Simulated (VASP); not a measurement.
Runs of VASP 6.6.1 on PbSe. The structure is that of space group Fm-3m (No. 225), or close to it. The cells are those of the table. 

```csv
task,cell,smearing,gap on the mesh (eV),pressure (GPa)
single point,"a = 4.338 Å, angles 60.0°, 2 atoms",gaussian 0.02 eV,0.31,0.0
single point,"a = 4.328 Å, angles 60.0°, 2 atoms",gaussian 0.01 eV,(b),0.3
single point,"a = 4.294 Å, angles 60.0°, 2 atoms",gaussian 0.01 eV,(a),1.7
single point,"a = 4.249 Å, angles 60.0°, 2 atoms",gaussian 0.01 eV,0.09,3.6
relaxation of cell and atoms,"relaxed from a = 4.338 Å, angles 60.0°, 2 atoms",gaussian 0.01 eV,0.31,0.0
```

Alike in all rows: level PBE+D3(BJ); potentials or basis VASP PAW PBE potentials, release 64 (Pb_d, Se); no spin polarisation; k mesh 10 × 10 × 10; cutoff (eV) 500.

Q: Estimate the missing entries.

A: (a) 0.21; (b) 0.29.

Caveats: spin-orbit coupling is left out, which moves the levels of the heavy elements; the cell stands under pressure (at least some runs).

A k mesh can miss the band edges, and the runs leave out spin-orbit coupling on Pb, Se.

Wall time of the runs with 2 atoms in the input: PBE+D3(BJ) single point (4 runs), 22 to 38 s each; PBE+D3(BJ) cell relaxation, 42 s. They ran on one MPI rank of Intel Xeon (Emerald Rapids) or Intel Xeon 8481C. Launch command: `mpirun -np 1 vasp_std > vasp.out`. Each time covers all that its run computed. The hosts were shared with other jobs.
